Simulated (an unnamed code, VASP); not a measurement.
Bi: VASP beside the unnamed code

```
Bi
1.0
     0.00000    2.51588    2.51588
     2.51588    0.00000    2.51588
     2.51588    2.51588    0.00000
Bi
1
Direct
  0.00000 0.00000 0.00000
```

Alike in both runs: task relaxation of cell and atoms; functional RPBE; k mesh 11 × 11 × 11; occupations fermi-dirac, width 0.1 eV; no spin polarisation.

|  | VASP | unnamed code |
| --- | --- | --- |
| version | VASP 6.6.1 | unnamed code |
| potentials or method | VASP PAW PBE potentials, release 64 (Bi_d) | plane waves (420 eV) with PAW, scalar-relativistic |
| plane-wave cutoff (eV) | 500 | 420 |
| valence electrons in the cell | 15 | 15 |

```tsv
	VASP	unnamed code	unnamed code less VASP
relaxed volume (Å³/atom)	32.74	32.77	+0.034
relaxed length of the cell vector where the two differ most in proportion (Å)	3.591	3.592	+0.0013
```

VASP's potentials were made for PBE, not for RPBE.

Neither program's run includes spin-orbit coupling.

How long it took:

- unnamed code: 2.5 s of wall time on 2 threads of an Intel Xeon Platinum 8488C (Sapphire Rapids).

Each run was timed once on a shared host, so it is rough. The unnamed code's time covers its whole relaxation, of 4 steps. The unnamed code was a development build.
